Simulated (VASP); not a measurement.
# BaTe (P6_3/mmc) in VASP: a series of runs

BaTe is run at these levels: PBE, r2SCAN; tasks: single point.

Program: VASP 6.6.1. These are calculated values, not measurements. Logs are shortened: lines on timing, memory, paths and dates and some standing lists are left out, and cuts for length are marked.

## Step 1: The cell of the first run

The structure is hexagonal, space group P6_3/mmc (No. 194). Conventional cell: a = 5.972 Å, b = 5.972 Å, c = 6.894 Å, α = 90.00°, β = 90.00°, γ = 120.00°. Ba (site symmetry -6m2) has 5 Te at 3.45 Å within 4.5 Å. Te (site symmetry -6m2) has 5 Ba at 3.45 Å within 4.5 Å.

## Step 2: Single point, PBE (uniaxial z strain -1.6%)

INCAR

```
SYSTEM = BaTe
ALGO = Normal
EDIFF = 1E-7
ENCUT = 520
GGA = PE
ISIF = 2
ISMEAR = -1
LASPH = .TRUE.
LCHARG = .FALSE.
LREAL = .FALSE.
LWAVE = .FALSE.
NBANDS = 24
NELM = 100
PREC = Accurate
SIGMA = 0.02
```

KPOINTS

```
k-points
0
G
  6 6 4
  0 0 0
```

POSCAR

```
BaTe
1.0
    5.9721823866      0.0000000000      0.0000000000
   -2.9860911933      5.1720616628      0.0000000000
    0.0000000000      0.0000000000      6.8944287859
Ba Te
2 2
Direct
    0.3333333333      0.6666666667     -0.0625000000
    0.6666666667      0.3333333333      0.4375000000
    0.3333333333      0.6666666667      0.4375000000
    0.6666666667      0.3333333333      0.9375000000
```

Potentials or basis: VASP PAW PBE potentials, release 64 (Ba_sv, Te).

The run is started by

```console
$ cat potpaw_PBE.64/Ba_sv/POTCAR potpaw_PBE.64/Te/POTCAR > POTCAR
$ mpirun -np 1 vasp_std > vasp.out
```

OUTCAR:

```text
SYSTEM = BaTe
   EDIFF = 1E-7
   ENCUT = 520
   GGA = PE
   ISIF = 2
   ISMEAR = -1
   LASPH = .TRUE.
   LREAL = .FALSE.
   NELM = 100
   PREC = Accurate

 ion  position               nearest neighbor table
   1  0.333  0.667  0.938-   3 3.45   3 3.45   4 3.45   4 3.45   4 3.45
   2  0.667  0.333  0.438-   4 3.45   4 3.45   3 3.45   3 3.45   3 3.45
   3  0.333  0.667  0.438-   1 3.45   1 3.45   2 3.45   2 3.45   2 3.45
   4  0.667  0.333  0.938-   2 3.45   2 3.45   1 3.45   1 3.45   1 3.45

  LATTYP: Found a hexagonal cell.
 ALAT       =     5.9721823866
 C/A-ratio  =     1.1544236829

  Lattice vectors:

 A1 = (   5.9721823866,   0.0000000000,   0.0000000000)
 A2 = (  -2.9860911933,   5.1720616628,   0.0000000000)
 A3 = (   0.0000000000,   0.0000000000,   6.8944287859)

Analysis of symmetry for initial positions (statically):
=====================================================================
 Subroutine PRICEL returns:
 Original cell was already a primitive cell.

 Routine SETGRP: Setting up the symmetry group for a
 hexagonal supercell.

 Subroutine GETGRP returns: Found 24 space group operations
 (whereof  6 operations were pure point group operations)
 out of a pool of 24 trial point group operations.

The static configuration has the point symmetry C_3v.
 The point group associated with its full space group is D_6h.

Analysis of symmetry for dynamics (positions and initial velocities):
=====================================================================
 Subroutine PRICEL returns:
 Original cell was already a primitive cell.

 Routine SETGRP: Setting up the symmetry group for a
 hexagonal supercell.

 Subroutine GETGRP returns: Found 24 space group operations
 (whereof  6 operations were pure point group operations)
 out of a pool of 24 trial point group operations.

The dynamic configuration has the point symmetry C_3v.
 The point group associated with its full space group is D_6h.

 Subroutine INISYM returns: Found 24 space group operations
 (whereof  6 operations are pure point group operations),
 and found     1 'primitive' translations

----------------------------------------------------------------------------------------

                                     Primitive cell

  volume of cell :     212.9585

  direct lattice vectors                    reciprocal lattice vectors
     5.972182387  0.000000000  0.000000000     0.167442977  0.096673248  0.000000000
    -2.986091193  5.172061663  0.000000000     0.000000000  0.193346496  0.000000000
     0.000000000  0.000000000  6.894428786     0.000000000  0.000000000  0.145044649

[... 84 lines left out ...]
   LREAL  =      F    real-space projection
   EDIFFG = 0.1E-05   stopping-criterion for IOM
   NSW    =      0    number of steps for IOM
   IBRION =     -1    ionic relax: 0-MD 1-quasi-New 2-CG
   NFREE  =      0    steps in history (QN), initial steepest desc. (CG)
   ISIF   =      2    stress and relaxation
   ISYM   =      2    0-nonsym 1-usesym 2-fastsym
   POTIM  = 0.5000    time-step for ionic-motion
   TEBEG  =    0.0;   TEEND  =   0.0 temperature during run
   PSTRESS=    0.0 pullay stress
   NELECT =      32.0000    total number of electrons
   NUPDOWN=      -1.0000    fix difference up-down
   EMIN   =  10.00;   EMAX   =-10.00  energy-range for DOS
   EFERMI =   0.00;   METHOD = LEGACY
   ISMEAR =    -1;   SIGMA  =   0.02  broadening in eV -4-tet -1-fermi 0-gaus
   EFERMI_NEDOS =   21; number of points for ismear=-14 and -15
   IALGO  =     38    algorithm
   IMIX   =      4    mixing-type and parameters
     AMIX     =   0.40;   BMIX     =  1.00
     AMIX_MAG =   1.60;   BMIX_MAG =  1.00
  volume/ion in A,a.u.               =      53.24       359.28
  Fermi-wavevector in a.u.,A,eV,Ry     =   0.870348  1.644720 10.306500  0.757506
  Thomas-Fermi vector in A             =   1.989301
   LORBIT       =      0    0 simple, 1 ext, 2 COOP (PROOUT), +10 PAW based schemes
   GGA     = PE    functional components
   LHFCALC =     F    Hartree Fock is set to
   AEXX    =    0.0000 exact exchange contribution
   IVDW    =     0    specifies the selected vdW correction
   LEPSILON=     F    determine dielectric tensor
   LRPA    =     F    only Hartree local field effects (RPA)
 non-spin polarized calculation
  energy-cutoff  :      520.00
  volume of cell :      212.96
 maximum number of plane-waves:      5764
 NGX is ok and might be reduce to    48

 number of electron      32.0000000 magnetization

 Free energy of the ion-electron system (eV)
  ---------------------------------------------------
  ext. energy  EPLUGINS =         0.00000000
  ---------------------------------------------------
  free energy    TOTEN  =       -16.76044650 eV

  energy without entropy =      -16.76044650  energy(sigma->0) =      -16.76044650

 E-fermi :   1.5561     XC(G=0):  -7.1317

 val. band max:        1.1269939497   @ k =   0.0000   0.0000   0.0000
 cond. band min:       2.9595281012   @ k =   0.3333   0.3333   0.0000
 fundamental gap:      1.8325341515
 Fermi energy:         1.5560970333

 k-point     1 :       0.0000    0.0000    0.0000
  band No.  band energies     occupation
      1     -26.1212      2.00000
      2     -26.1050      2.00000
      3     -11.4368      2.00000
      4     -11.3869      2.00000
      5     -11.3869      2.00000
      6     -11.3136      2.00000
[... 556 lines left out ...]
     23       6.0341      0.00000
     24       6.0341      0.00000

------------------------ aborting loop because EDIFF is reached ----------------------------------------

  FORCE on cell =-STRESS in cart. coord.  units (eV):
  Direction    XX          YY          ZZ          XY          YZ          ZX
  --------------------------------------------------------------------------------------
  -------------------------------------------------------------------------------------
  Total        0.4538109      0.4538109      1.8071240      0.0000000     -0.0000000      0.0000000
  in kB        3.4142120      3.4142120     13.5957599      0.0000000     -0.0000000      0.0000000
  external PRESSURE =       6.8080613 kB  Pullay stress =       0.0000000 kB

 VOLUME and BASIS-vectors are now :
 -----------------------------------------------------------------------------
  energy-cutoff  :      520.00
  volume of cell :      212.96
      direct lattice vectors                 reciprocal lattice vectors
     5.972182387  0.000000000  0.000000000     0.167442977  0.096673248  0.000000000
    -2.986091193  5.172061663  0.000000000     0.000000000  0.193346496  0.000000000
     0.000000000  0.000000000  6.894428786     0.000000000  0.000000000  0.145044649

 POSITION                                       TOTAL-FORCE (eV/Angst)
 -----------------------------------------------------------------------------------
     -0.00000      3.44804      6.46353        -0.000000     -0.000000      0.000000
      2.98609      1.72402      3.01631        -0.000000     -0.000000     -0.000000
     -0.00000      3.44804      3.01631        -0.000000      0.000000      0.000000
      2.98609      1.72402      6.46353         0.000000     -0.000000      0.000000
 -----------------------------------------------------------------------------------
    total drift:                               -0.000000      0.000000     -0.000003

  FREE ENERGIE OF THE ION-ELECTRON SYSTEM (eV)
  ---------------------------------------------------
  free  energy   TOTEN  =       -16.7604464974 eV

  energy  without entropy=      -16.7604464974  energy(sigma->0) =      -16.76044650
```

OSZICAR:

```text
N       E                     dE             d eps       ncg     rms          rms(c)
DAV:   1     0.225749650539E+03    0.22575E+03   -0.12131E+04  1008   0.107E+03
DAV:   2     0.419401783947E+01   -0.22156E+03   -0.21087E+03  1336   0.205E+02
DAV:   3    -0.161104407750E+02   -0.20304E+02   -0.20194E+02  1416   0.694E+01
DAV:   4    -0.173186016280E+02   -0.12082E+01   -0.12068E+01  1680   0.133E+01
DAV:   5    -0.173345297543E+02   -0.15928E-01   -0.15927E-01  1256   0.181E+00    0.526E+00
DAV:   6    -0.168198092868E+02    0.51472E+00   -0.76277E-01  1456   0.286E+00    0.358E+00
DAV:   7    -0.167329141774E+02    0.86895E-01   -0.61576E-01  1272   0.281E+00    0.127E+00
DAV:   8    -0.167491571646E+02   -0.16243E-01   -0.77647E-02  1288   0.123E+00    0.319E-01
DAV:   9    -0.167554565948E+02   -0.62994E-02   -0.12196E-02  1312   0.479E-01    0.187E-01
DAV:  10    -0.167580262826E+02   -0.25697E-02   -0.13626E-03  1304   0.148E-01    0.641E-02
DAV:  11    -0.167602818950E+02   -0.22556E-02   -0.29693E-03  1136   0.195E-01    0.465E-02
DAV:  12    -0.167604131912E+02   -0.13130E-03   -0.17674E-04  1320   0.523E-02    0.160E-02
DAV:  13    -0.167604430362E+02   -0.29845E-04   -0.66981E-05  1208   0.302E-02    0.107E-02
DAV:  14    -0.167604453403E+02   -0.23041E-05   -0.64059E-06  1344   0.100E-02    0.226E-03
DAV:  15    -0.167604466064E+02   -0.12662E-05   -0.18244E-06  1104   0.538E-03    0.615E-04
DAV:  16    -0.167604464037E+02    0.20273E-06   -0.62342E-08  1016   0.115E-03    0.845E-04
DAV:  17    -0.167604464974E+02   -0.93720E-07   -0.23031E-08   944   0.781E-04
   1 F= -.16760446E+02 E0= -.16760446E+02  d E =-.305430E-11
```

stdout:

```text
POSCAR found type information on POSCAR BaTe
 POSCAR found :  2 types and       4 ions
 scaLAPACK will be used
 LDA part: xc-table for (Slater+PW92), standard interpolation
 POSCAR, INCAR and KPOINTS ok, starting setup
 FFT: planning ... GRIDC
 FFT: planning ... GRID_SOFT
 FFT: planning ... GRID
 WAVECAR not read
 entering main loop
```

Wall time 6.6 min (1 thread of AMD EPYC, shared host); peak memory 0.36 GiB.

Results:

- Free energy: -16.7604 eV
- Pressure: 0.7 GPa
- Band gap on the k mesh: 1.83 eV (least direct gap 2.15 eV)

Stress tensor (GPa, compression positive):
```
0.34 0.00 0.00
0.00 0.34 0.00
0.00 0.00 1.36
```

Levels at points of the mesh, in eV from the valence-band top:
```tsv
k point	band 12	band 13	band 14	band 15	band 16	band 17	band 18	band 19	band 20	band 21
(0.00, 0.00, 0.00)	-1.11	-0.98	-0.98	-0.93	0.00	2.29	2.67	2.67	3.68	4.39
(0.50, 0.00, 0.00)	-1.05	-0.89	-0.75	-0.53	-0.43	2.25	2.69	2.86	3.76	3.95
(0.00, 0.00, 0.50)	-1.51	-1.15	-1.15	-1.15	-1.15	3.11	3.11	4.21	4.21	4.21
(0.50, 0.00, 0.50)	-1.86	-0.98	-0.98	-0.81	-0.81	3.08	3.08	3.85	3.85	4.44
```

Caveat: the cell differs from its parent crystal (uniaxial z strain -1.6%); the structure was generated, so it needn't be the stable form of BaTe; spin-orbit coupling is left out, which moves the levels of the heavy elements. A k mesh can miss the band edges.

## Step 3: Single point, r2SCAN (uniaxial z strain -1.6%)

POSCAR is that of step 2.

INCAR.step1

```
PREC = Accurate ; ENCUT = 520
ISMEAR = 0 ; SIGMA = 0.01
LREAL = F ; LASPH = T
NELM = 60 ; NBANDS = 24
GGA = PE ; ALGO = Normal
EDIFF = 1E-4 ; LWAVE = T
LCHARG = F
```

INCAR.step2

```
PREC = Accurate ; ENCUT = 520
EDIFF = 1E-7 ; ISMEAR = 0
SIGMA = 0.01 ; LREAL = F
LASPH = T ; NELM = 60
ALGO = Normal ; ISIF = 2
LWAVE = F ; LCHARG = F
METAGGA = R2SCAN ; LMIXTAU = T
NBANDS = 24 ; ISTART = 1
```

KPOINTS

```
Automatic mesh
0
Gamma
  6 6 4
```

Potentials or basis: VASP PAW PBE potentials, release 64 (Ba_sv, Te).

The run is started by

```console
$ cat potpaw_PBE.64/Ba_sv/POTCAR potpaw_PBE.64/Te/POTCAR > POTCAR
$ cp INCAR.step1 INCAR
$ mpirun -np 1 vasp_std > vasp.out
$ cp INCAR.step2 INCAR
$ mpirun -np 1 vasp_std > vasp.out
```

Run time: 29 min. Hardware: 1 thread of AMD EPYC, shared host; peak memory 0.41 GiB.

It converged, with:

```yaml
Free_energy: -111.4236 eV
Pressure: 0.7 GPa
Band_gap_on_the_k_mesh: 2.19 eV (least direct gap 2.51 eV)
```

Stress tensor (GPa, compression positive):
```
0.31 0.00 0.00
0.00 0.31 0.00
0.00 0.00 1.47
```

Levels at points of the mesh, in eV from the valence-band top:
```
           k point  band 13  band 14  band 15  band 16  band 17  band 18  band 19  band 20
(0.00, 0.00, 0.00)    -0.98    -0.98    -0.94     0.00     2.65     3.11     3.11     4.21
(0.50, 0.00, 0.00)    -0.91    -0.75    -0.52    -0.43     2.66     3.02     3.20     4.20
(0.00, 0.00, 0.50)    -1.15    -1.15    -1.15    -1.15     3.48     3.48     4.72     4.72
(0.50, 0.00, 0.50)    -0.98    -0.98    -0.81    -0.81     3.41     3.41     4.32     4.32
```

Caveat: the cell differs from its parent crystal (uniaxial z strain -1.6%); the structure was generated, so it needn't be the stable form of BaTe; the PAW data sets were made with another functional, which shifts forces and pressure a little; spin-orbit coupling is left out, which moves the levels of the heavy elements.
